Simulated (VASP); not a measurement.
# HfB2 (P6/mmm) in VASP: single point with PBE

Aim: the single point of HfB2 with PBE.

Program: VASP 6.6.1. These are calculated values, not measurements. Logs are shortened: lines on timing, memory, paths and dates and some standing lists are left out, and cuts for length are marked.

## (1) The cell of the first run

Symmetry: P6/mmm, No. 191, hexagonal system. The conventional cell has a = 3.140 Å, b = 3.140 Å, c = 3.480 Å, α = 90.00°, β = 90.00°, γ = 120.00°. Hf (site symmetry 6/mmm) has 12 B at 2.51 Å and 6 Hf at 3.14 Å within 3.3 Å. Within 2.4 Å of B (site symmetry -6m2) lie 3 B at 1.81 Å.

## (2) Single point, PBE

Input file INCAR:

```
PREC = Accurate
ENCUT = 500
EDIFF = 1E-6
ISMEAR = 1
SIGMA = 0.1
LREAL = F
LASPH = T
NELM = 120
ALGO = Normal
ISIF = 2
LWAVE = F
LCHARG = F
GGA = PE
NBANDS = 15
GGA_COMPAT = F
```

Input file KPOINTS:

```
regular mesh
0
Gamma
  9 9 7
```

Input file POSCAR:

```
HfB2
1.0
    3.1400000000      0.0000000000      0.0000000000
   -1.5700000000      2.7193197679      0.0000000000
    0.0000000000      0.0000000000      3.4800000000
Hf B
1 2
Direct
    0.0000000000      0.0000000000      0.0000000000
    0.3333333333      0.6666666667      0.5000000000
    0.6666666667      0.3333333333      0.5000000000
```

Potentials or basis: VASP PAW PBE potentials, release 64 (Hf_pv, B).

Launch:

```bash
> cat potpaw_PBE.64/Hf_pv/POTCAR potpaw_PBE.64/B/POTCAR > POTCAR
> mpirun -np 1 vasp_std > vasp.out
```

OUTCAR:

```text
PREC = Accurate
   ENCUT = 500
   EDIFF = 1E-6
   ISMEAR = 1
   LREAL = F
   LASPH = T
   NELM = 120
   ISIF = 2
   GGA = PE

 ion  position               nearest neighbor table
   1  0.000  0.000  0.000-   2 2.51   3 2.51   2 2.51   3 2.51   3 2.51   3 2.51   2 2.51   2 2.51
                             3 2.51   3 2.51   2 2.51   2 2.51
   2  0.333  0.667  0.500-   3 1.81   3 1.81   3 1.81   1 2.51   1 2.51   1 2.51   1 2.51   1 2.51
                             1 2.51
   3  0.667  0.333  0.500-   2 1.81   2 1.81   2 1.81   1 2.51   1 2.51   1 2.51   1 2.51   1 2.51
                             1 2.51

  LATTYP: Found a hexagonal cell.
 ALAT       =     3.1400000000
 C/A-ratio  =     1.1082802548

  Lattice vectors:

 A1 = (   3.1400000000,   0.0000000000,   0.0000000000)
 A2 = (  -1.5700000000,   2.7193197679,   0.0000000000)
 A3 = (   0.0000000000,   0.0000000000,   3.4800000000)

Analysis of symmetry for initial positions (statically):
=====================================================================
 Subroutine PRICEL returns:
 Original cell was already a primitive cell.

 Routine SETGRP: Setting up the symmetry group for a
 hexagonal supercell.

 Subroutine GETGRP returns: Found 24 space group operations
 (whereof 24 operations were pure point group operations)
 out of a pool of 24 trial point group operations.

The static configuration has the point symmetry D_6h.

Analysis of symmetry for dynamics (positions and initial velocities):
=====================================================================
 Subroutine PRICEL returns:
 Original cell was already a primitive cell.

 Routine SETGRP: Setting up the symmetry group for a
 hexagonal supercell.

 Subroutine GETGRP returns: Found 24 space group operations
 (whereof 24 operations were pure point group operations)
 out of a pool of 24 trial point group operations.

The dynamic configuration has the point symmetry D_6h.

 Subroutine INISYM returns: Found 24 space group operations
 (whereof 24 operations are pure point group operations),
 and found     1 'primitive' translations

----------------------------------------------------------------------------------------

                                     Primitive cell

  volume of cell :      29.7146

  direct lattice vectors                    reciprocal lattice vectors
     3.140000000  0.000000000  0.000000000     0.318471338  0.183869512  0.000000000
    -1.570000000  2.719319768  0.000000000     0.000000000  0.367739025  0.000000000
     0.000000000  0.000000000  3.480000000     0.000000000  0.000000000  0.287356322

  length of vectors
     3.140000000  3.140000000  3.480000000     0.367739025  0.367739025  0.287356322

  position of ions in fractional coordinates (direct lattice)
     0.000000000  0.000000000  0.000000000
     0.333333333  0.666666667  0.500000000
     0.666666667  0.333333333  0.500000000

  ion indices of the primitive-cell ions
   primitive index   ion index
                 1           1
                 2           2
                 3           3

----------------------------------------------------------------------------------------

 KPOINTS: regular mesh

Automatic generation of k-mesh.
 Grid dimensions read from file:
 generate k-points for:    9    9    7

 Generating k-lattice:

  Cartesian coordinates                     Fractional coordinates (reciprocal lattice)
     0.035385704  0.020429946  0.000000000     0.111111111  0.000000000  0.000000000
     0.000000000  0.040859892  0.000000000     0.000000000  0.111111111  0.000000000
     0.000000000  0.000000000  0.041050903     0.000000000  0.000000000  0.142857143

  Length of vectors
     0.040859892  0.040859892  0.041050903

  Shift w.r.t. Gamma in fractional coordinates (k-lattice)
     0.000000000  0.000000000  0.000000000

 Subroutine IBZKPT returns following result:
 ===========================================

 Found     48 irreducible k-points:

 Following reciprocal coordinates:
            Coordinates               Weight
  0.000000  0.000000  0.000000      1.000000
  0.111111  0.000000  0.000000      6.000000
  0.222222  0.000000  0.000000      6.000000
  0.333333  0.000000  0.000000      6.000000
  0.444444  0.000000  0.000000      6.000000
  0.111111  0.111111  0.000000      6.000000
[... 16 lines left out ...]
  0.333333  0.222222  0.142857     24.000000
  0.333333  0.333333  0.142857      4.000000
 [... further k-points ...]
   k-points           NKPTS =     48   k-points in BZ     NKDIM =     48   number of bands    NBANDS=     15
   number of dos      NEDOS =    301   number of ions     NIONS =      3
   total plane-waves  NPLWV =  16128
   dimension x,y,z NGX =    24 NGY =   24 NGZ =   28
   dimension x,y,z NGXF=    48 NGYF=   48 NGZF=   56
   ions per type =               1   2
   NGX,Y,Z   is equivalent  to a cutoff of  12.71, 12.71, 13.38 a.u.
   NGXF,Y,Z  is equivalent  to a cutoff of  25.41, 25.41, 26.75 a.u.
 SYSTEM =  unknown system
   PREC   = accura    normal or accurate (medium, high low for compatibility)
   ISTART =      0    job   : 0-new  1-cont  2-samecut
   ICHARG =      2    charge: 1-file 2-atom 10-const
   ISPIN  =      1    spin polarized calculation?
   LNONCOLLINEAR =      F non collinear calculations
   LSORBIT =      F    spin-orbit coupling
   LASPH  =      T    aspherical Exc in radial PAW
   ENCUT  =  500.0 eV  36.75 Ry    6.06 a.u.   5.72  5.72  6.34*2*pi/ulx,y,z
   NELM   =    120;   NELMIN=  2; NELMDL= -5     # of ELM steps
   EDIFF  = 0.1E-05   stopping-criterion for ELM
   LREAL  =      F    real-space projection
   EDIFFG = 0.1E-04   stopping-criterion for IOM
   NSW    =      0    number of steps for IOM
   IBRION =     -1    ionic relax: 0-MD 1-quasi-New 2-CG
   NFREE  =      0    steps in history (QN), initial steepest desc. (CG)
   ISIF   =      2    stress and relaxation
   ISYM   =      2    0-nonsym 1-usesym 2-fastsym
   POTIM  = 0.5000    time-step for ionic-motion
   TEBEG  =    0.0;   TEEND  =   0.0 temperature during run
   PSTRESS=    0.0 pullay stress
   NELECT =      16.0000    total number of electrons
   NUPDOWN=      -1.0000    fix difference up-down
   EMIN   =  10.00;   EMAX   =-10.00  energy-range for DOS
   EFERMI =   0.00;   METHOD = LEGACY
   ISMEAR =     1;   SIGMA  =   0.10  broadening in eV -4-tet -1-fermi 0-gaus
   EFERMI_NEDOS =   21; number of points for ismear=-14 and -15
   IALGO  =     38    algorithm
   IMIX   =      4    mixing-type and parameters
     AMIX     =   0.40;   BMIX     =  1.00
     AMIX_MAG =   1.60;   BMIX_MAG =  1.00
  volume/ion in A,a.u.               =       9.90        66.84
  Fermi-wavevector in a.u.,A,eV,Ry     =   1.331860  2.516850 24.134693  1.773850
  Thomas-Fermi vector in A             =   2.460838
   LORBIT       =      0    0 simple, 1 ext, 2 COOP (PROOUT), +10 PAW based schemes
   GGA     = PE    functional components
   LHFCALC =     F    Hartree Fock is set to
   AEXX    =    0.0000 exact exchange contribution
   IVDW    =     0    specifies the selected vdW correction
   LEPSILON=     F    determine dielectric tensor
   LRPA    =     F    only Hartree local field effects (RPA)
 non-spin polarized calculation
 Methfessel and Paxton  Order N= 1 SIGMA  =   0.10
  energy-cutoff  :      500.00
  volume of cell :       29.71
 maximum number of plane-waves:       769
 NGX is ok and might be reduce to    24

 number of electron      15.9999998 magnetization

 Free energy of the ion-electron system (eV)
  ---------------------------------------------------
  ext. energy  EPLUGINS =         0.00000000
  ---------------------------------------------------
  free energy    TOTEN  =       -26.38761980 eV

  energy without entropy =      -26.38763232  energy(sigma->0) =      -26.38762397

 E-fermi :   7.7516     XC(G=0): -12.5964

 val. band max:        7.7118292065   @ k =   0.1111   0.0000   0.4286
 cond. band min:       7.8221421019   @ k =   0.3333   0.2222   0.0000
 fundamental gap:      0.1103128954
 Fermi energy:         7.7516210883

 k-point     1 :       0.0000    0.0000    0.0000
  band No.  band energies     occupation
      1     -22.9617      2.00000
      2     -22.4594      2.00000
      3     -22.4594      2.00000
      4      -6.0854      2.00000
      5       4.6692      2.00000
      6       4.7725      2.00000
      7       4.7725      2.00000
      8       4.8889      2.00000
      9      11.6990      0.00000
     10      11.6990      0.00000
     11      12.3341      0.00000
     12      12.3341      0.00000
     13      12.6582      0.00000
     14      12.6582      0.00000
     15      12.6641      0.00000

 k-point     2 :       0.1111    0.0000    0.0000
  band No.  band energies     occupation
      1     -22.9463      2.00000
      2     -22.5540      2.00000
      3     -22.4803      2.00000
      4      -5.8204      2.00000
      5       4.0507      2.00000
      6       4.6686      2.00000
      7       4.7522      2.00000
      8       4.9278      2.00000
      9      10.8075      0.00000
     10      11.4920      0.00000
     11      11.5174      0.00000
     12      11.9847      0.00000
     13      13.3802      0.00000
     14      13.8328      0.00000
     15      14.2800      0.00000
[... 365 lines left out ...]
      3     -22.8165      2.00000
      4      -1.8964      2.00000
      5      -0.4629      2.00000
      6       1.3666      2.00000
      7       4.2645      2.00000
      8       5.5913      2.00000
      9       9.0556     -0.00000
     10      10.5636      0.00000
     11      12.6857      0.00000
     12      14.4433      0.00000
     13      16.3376      0.00000
     14      17.6302      0.00000
     15      18.2664      0.00000

 k-point    24 :       0.3333    0.3333    0.1429
  band No.  band energies     occupation
      1     -22.9847      2.00000
      2     -22.9847      2.00000
      3     -22.8558      2.00000
      4      -0.7951      2.00000
      5      -0.7951      2.00000
      6       0.2731      2.00000
      7       4.8863      2.00000
      8       4.8863      2.00000
      9      10.2096      0.00000
     10      10.2096      0.00000
     11      11.3396      0.00000
     12      16.4823      0.00000
     13      16.4823      0.00000
     14      16.7182      0.00000
     15      19.7720      0.00000

 [... further k-points ...]

------------------------ aborting loop because EDIFF is reached ----------------------------------------

  FORCE on cell =-STRESS in cart. coord.  units (eV):
  Direction    XX          YY          ZZ          XY          YZ          ZX
  --------------------------------------------------------------------------------------
  -------------------------------------------------------------------------------------
  Total        0.2326535      0.2326535      0.1159218      0.0000000     -0.0000000      0.0000000
  in kB       12.5444318     12.5444318      6.2503802      0.0000000     -0.0000000      0.0000000
  external PRESSURE =      10.4464146 kB  Pullay stress =       0.0000000 kB

 VOLUME and BASIS-vectors are now :
 -----------------------------------------------------------------------------
  energy-cutoff  :      500.00
  volume of cell :       29.71
      direct lattice vectors                 reciprocal lattice vectors
     3.140000000  0.000000000  0.000000000     0.318471338  0.183869512  0.000000000
    -1.570000000  2.719319768  0.000000000     0.000000000  0.367739025  0.000000000
     0.000000000  0.000000000  3.480000000     0.000000000  0.000000000  0.287356322

 POSITION                                       TOTAL-FORCE (eV/Angst)
 -----------------------------------------------------------------------------------
      0.00000      0.00000      0.00000         0.000000      0.000000      0.000000
     -0.00000      1.81288      1.74000         0.000000      0.000000      0.000000
      1.57000      0.90644      1.74000        -0.000000      0.000000      0.000000
 -----------------------------------------------------------------------------------
    total drift:                               -0.000000      0.000000      0.000000

  FREE ENERGIE OF THE ION-ELECTRON SYSTEM (eV)
  ---------------------------------------------------
  free  energy   TOTEN  =       -26.3876197984 eV

  energy  without entropy=      -26.3876323228  energy(sigma->0) =      -26.38762397
```

Run time: 44 s. Hardware: 1 thread of Intel Xeon 8259CL, shared host; peak memory 0.12 GiB.

Results:

* Free energy: -26.3876 eV
* Pressure: 1.0 GPa
* Band gap on the k mesh: zero (bands 8 and 9 overlap by 0.58 eV)

Stress tensor (GPa, compression positive):
```
1.25 0.00 0.00
0.00 1.25 0.00
0.00 0.00 0.63
```

Caveat: spin-orbit coupling is left out, which moves the levels of the heavy elements.

The gap in the log of VASP goes by the Fermi energy; the results here count the filled bands.